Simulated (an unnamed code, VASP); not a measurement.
## One calculation of GaN, two programs

File INCAR:

```
PREC = Accurate
ENCUT = 1330
EDIFF = 1E-6
ISMEAR = -1
SIGMA = 0.05
LREAL = False
LASPH = True
NELM = 200
ALGO = Normal
ISIF = 2
LWAVE = False
LCHARG = True
LNONCOLLINEAR = True
MAGMOM = 0 0 0 0 0 0
LORBIT = 11
LSORBIT = True
GGA_COMPAT = False
LORBMOM = True
GGA = CA
LVHAR = True
NBANDS = 30
```

File KPOINTS:

```
regular mesh
0
Gamma
  8 8 8
```

The input POSCAR:

```
GaN
1.0
    0.0000000000      2.1352350000      2.1352350000
    2.1352350000      0.0000000000      2.1352350000
    2.1352350000      2.1352350000      0.0000000000
Ga N
1 1
Direct
    0.0000000000      0.0000000000      0.0000000000
    0.5000000000      0.5000000000      0.5000000000
```

File input.yaml:

```yaml
crystal:
  lattice:
    - [0.0, 2.135235, 2.135235]
    - [2.135235, 0.0, 2.135235]
    - [2.135235, 2.135235, 0.0]
  atoms:
    - { symbol: Ga, position: [0.0, 0.0, 0.0] }
    - { symbol: "N", position: [0.5, 0.5, 0.5] }
hamiltonian:
  xc: lda
  pseudopotentials: { kind: paw_fr }
magnetization:
  noncollinear: true
  spin_orbit: true
kpoints:
  mp_grid: { grid: [8, 8, 8] }
  band_path:
    path:
      - [[0.0, 0.0, 0.0], [0.5, 0.0, 0.5], [0.5, 0.25, 0.75], [0.375, 0.375, 0.75], [0.0, 0.0, 0.0], [0.5, 0.5, 0.5], [0.625, 0.25, 0.625], [0.5, 0.25, 0.75], [0.5, 0.5, 0.5], [0.375, 0.375, 0.75]]
      - [[0.625, 0.25, 0.625], [0.5, 0.0, 0.5]]
    npoints: 14
scf:
  occupations: { method: fermi_dirac, width: 0.05 }
  n_extra_bands: 6
output:
  forces: true
  stress: true
  eigenvalues: true
  fatbands: false
```

Alike in both runs: functional LDA; k mesh 8 × 8 × 8; occupations fermi-dirac, width 0.05 eV; non-collinear spin, spin-orbit coupling.

|  | VASP | unnamed code |
| --- | --- | --- |
| version | VASP 6.6.1 | unnamed code |
| potentials or method | VASP PAW LDA potentials, release 64 (Ga_d, N_h) | unnamed-code PAW |
| plane-wave cutoff (eV) | 1330 | 420 |
| valence electrons in the cell | 18 | 18 |
| task | single point | band structure |

|  | VASP | unnamed code | unnamed code less VASP |
| --- | --- | --- | --- |
| pressure (GPa) | -12.6 | -13.6 | -0.99 |

LDA's correlation is that of Perdew and Zunger in VASP and of Perdew and Wang (1992) in the unnamed code.

Run times:

|  | VASP | unnamed code |
| --- | --- | --- |
| wall time | not given | 5.4 s |
| run on | 1 core | 2 threads |
| processor | Intel Xeon Platinum 8259CL (Skylake/Cascade Lake) | Arm Neoverse V1 |
| launch command | `mpirun -np 1 vasp_ncl > vasp.out` | `dft run input.yaml --threads 2 --pin off --max-ram 5632MiB --backend cpu --events-out ev --progress --plain --runs-dir out` |

Each run was timed once on a shared host, so it is rough. A time includes anything else that the run computed. The unnamed code was a development build. These times show the scale of the cost.
